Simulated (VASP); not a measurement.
A run of VASP 6.6.1 is set up as follows.

The input INCAR:

```
SYSTEM = BeTe
PREC     = Accurate       ! precision mode
ENCUT    = 600            ! plane-wave cutoff, eV
EDIFF    = 1E-6           ! SCF threshold, eV
ISMEAR   = -1             ! smearing method
SIGMA    = 0.1            ! smearing width, eV
LREAL    = .False.        ! projectors in reciprocal space
LASPH    = .True.         ! aspherical terms in the spheres
NELM     = 80             ! most SCF steps
ALGO     = Normal         ! electronic algorithm
ISIF     = 3              ! what is computed and relaxed
LWAVE    = .False.        ! write WAVECAR
LCHARG   = .False.        ! write CHGCAR
GGA      = PS             ! functional
IBRION   = 2              ! ionic algorithm
NSW      = 100            ! ionic steps
EDIFFG   = -0.002         ! ionic threshold
```

File KPOINTS:

```
regular mesh
0
Gamma
  14 14 14
  0 0 0
```

File POSCAR:

```
BeTe
1.0
    0.0000000000      2.7700000000      2.7700000000
    2.7700000000      0.0000000000      2.7700000000
    2.7700000000      2.7700000000      0.0000000000
Be Te
1 1
Direct
    0.0000000000      0.0000000000      0.0000000000
    0.7500000000      0.7500000000      0.7500000000
```

Potentials or basis: VASP PAW PBE potentials, release 64 (Be, Te).

The run is started by

```sh
$ cat potpaw_PBE.64/Be/POTCAR potpaw_PBE.64/Te/POTCAR > POTCAR
$ mpirun -np 1 vasp_std > vasp.out
```

(1) Estimate the relaxed cell.

(2) Predict the space group after relaxing (to 0.1 Å).

## Answers

(1) a = 3.968 Å, b = 3.968 Å, c = 3.968 Å, α = 60.00°, β = 60.00°, γ = 60.00°.

(2) F-43m (No. 216).

The PBEsol cell relaxation behind this (2 atoms in its input) needed 48 s of wall time on one MPI rank of AMD EPYC 7R13 (Zen 3). The host was shared, so the time is rough.
